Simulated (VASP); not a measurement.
Set up this calculation in VASP 6.6.1, as the native input.

```yaml
Task: relaxation of cell and atoms
Functional: PBEsol
Potentials_or_basis: VASP PAW PBE potentials, release 64 (Sr_sv)
Cutoff: 600 eV
k_mesh: 10 × 10 × 10
Occupations: gaussian, width 0.01 eV
Spin: no spin polarisation
Dipole_correction: no
Further_INCAR_settings: ALGO = Normal; EDIFF = 1e-07; IBRION = 2; EDIFFG = -0.002; NSW = 100; ISIF = 3
```

The structure of Sr lies in POSCAR:

```
Sr
1.0
    0.0000000000      3.0336031300      3.0336031300
    3.0336031300      0.0000000000      3.0336031300
    3.0336031300      3.0336031300      0.0000000000
Sr
1
Direct
    0.0000000000      0.0000000000      0.0000000000
```

These files were run (other wordings do the same):

INCAR

```
SYSTEM = Sr
ALGO     = Normal         ! electronic algorithm
EDIFF    = 1E-7           ! SCF threshold, eV
EDIFFG   = -0.002         ! ionic threshold
ENCUT    = 600            ! plane-wave cutoff, eV
GGA      = PS             ! functional
IBRION   = 2              ! ionic algorithm
ISIF     = 3              ! what is computed and relaxed
ISMEAR   = 0              ! smearing method
LASPH    = .True.         ! aspherical terms in the spheres
LCHARG   = .False.        ! write CHGCAR
LREAL    = .False.        ! projectors in reciprocal space
LWAVE    = .False.        ! write WAVECAR
NELM     = 60             ! most SCF steps
NSW      = 100            ! ionic steps
PREC     = Accurate       ! precision mode
SIGMA    = 0.01           ! smearing width, eV
```

KPOINTS

```
k-points
0
Gamma
  10 10 10
  0 0 0
```

Potentials or basis: VASP PAW PBE potentials, release 64 (Sr_sv).

Run with:

```bash
$ cat potpaw_PBE.64/Sr_sv/POTCAR > POTCAR
$ mpirun -np 1 vasp_std > vasp.out
```

Results of the run:

The relaxed volume is 51.80 Å³/atom, the relaxed cell is a = 4.184 Å, b = 4.184 Å, c = 4.184 Å, α = 60.00°, β = 60.00°, γ = 60.00° and the space group after relaxing (to 0.1 Å) is Fm-3m (No. 225). The energy gained by relaxing is 11.4 meV/atom, the ionic steps are 4 and the pressure after relaxing is 0.0 GPa. The band gap on the k mesh is zero (bands 5 and 6 overlap by 0.02 eV).

Caveat: the PAW data sets were made with another functional, which shifts forces and pressure a little.

It took 89 s on 1 thread of Intel Xeon 8259CL (shared host), peak memory 0.22 GiB.
